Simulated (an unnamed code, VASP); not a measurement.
## Ga3SbP2 in VASP and in the unnamed code

Contents of INCAR:

```
PREC = Accurate ; ENCUT = 520
EDIFF = 1E-6 ; ISMEAR = -1
SIGMA = 0.02 ; LREAL = F
LASPH = T ; NELM = 100
ALGO = Normal ; ISIF = 2
LWAVE = F ; LCHARG = F
GGA = PE ; NBANDS = 36
```

KPOINTS

```
regular mesh
0
Gamma
  12 12 4
```

File POSCAR:

```
Ga3SbP2
1.0
    4.0166115623      0.0000000000      0.0000000000
   -2.0083057811      3.4784876501      0.0000000000
    0.0000000000      0.0000000000      9.8605610225
P Sb Ga
2 1 3
Direct
    0.0000000000      0.0000000000      0.0093620496
    0.3333333333      0.6666666667      0.3234743890
    0.6666666667      0.3333333333      0.6652396483
    0.3333333333      0.6666666667      0.0832219625
    0.6666666667      0.3333333333      0.3974918175
    0.0000000000      0.0000000000      0.7712101329
```

Input for the unnamed code:

```yaml
crystal:
  lattice:
    - [4.0166115623, 0.0, 0.0]
    - [-2.0083057811, 3.4784876501, 0.0]
    - [0.0, 0.0, 9.8605610225]
  atoms:
    - { symbol: P, position: [0.0, 0.0, 0.0093620496] }
    - { symbol: P, position: [0.3333333333, 0.6666666667, 0.323474389] }
    - { symbol: Sb, position: [0.6666666667, 0.3333333333, 0.6652396483] }
    - { symbol: Ga, position: [0.3333333333, 0.6666666667, 0.0832219625] }
    - { symbol: Ga, position: [0.6666666667, 0.3333333333, 0.3974918175] }
    - { symbol: Ga, position: [0.0, 0.0, 0.7712101329] }
kpoints:
  mp_grid: { grid: [12, 12, 4] }
  band_path:
    path:
      - [[0.0, 0.0, 0.0], [0.5, -4.133257239516e-17, -2.972838964142e-18], [0.3333333333333, 0.3333333333333, -3.159478908474e-18], [0.0, 0.0, 0.0], [1.949659415694e-35, -1.06560654442e-35, 0.5], [0.5, -4.135577786983e-17, 0.5], [0.3333333333333, 0.3333333333333, 0.5], [1.949659415694e-35, -1.06560654442e-35, 0.5]]
      - [[0.5, -4.135577786983e-17, 0.5], [0.5, -4.133257239516e-17, -2.972838964142e-18]]
      - [[0.3333333333333, 0.3333333333333, 0.5], [0.3333333333333, 0.3333333333333, -3.159478908474e-18]]
    npoints: 10
hamiltonian:
  xc: pbe
scf:
  occupations: { method: fermi_dirac, width: 0.02 }
  n_extra_bands: 5
output:
  forces: true
  stress: true
  eigenvalues: true
```

Alike in both runs: task single point; functional PBE; k mesh 12 × 12 × 4; occupations fermi-dirac, width 0.02 eV; no spin polarisation.

```csv
,VASP,unnamed code
version,VASP 6.6.1,unnamed code
potentials or method,"VASP PAW PBE potentials, release 64 (P, Sb, Ga_d)","plane waves, PAW"
plane-wave cutoff (eV),520,420
valence electrons in the cell,54,64
```

```tsv
	VASP	unnamed code	unnamed code less VASP
pressure (GPa)	2.3	2.3	-0.03
traceless stress, the component that is largest in VASP (GPa)	0.18	0.19	+0.009
rms of the force components (eV/Å)	0.043	0.040	-0.0025
```

Atom by atom the forces differ by 0.005 eV/Å (rms over components). VASP's potentials hold 54 valence electrons a cell and the unnamed code's 64, so a difference there can come from the potentials and not from the codes.

Spin-orbit coupling is off throughout.

How long it took:

|  | VASP | unnamed code |
| --- | --- | --- |
| wall time | not given | 24 s |
| run on | 1 core | 2 threads |
| processor | Intel Xeon 6975P-C (Granite Rapids) | AMD EPYC 7R13 (Zen 3) |
| launch command | `mpirun -np 1 vasp_std > vasp.out` | `dft run input.yaml --threads 2 --pin off --max-ram 29491MiB --backend cpu --events-out ev --progress --plain --runs-dir out` |

Each run was timed once on a shared host, so it is rough. A time includes anything else that the run computed. The unnamed code was a development build.
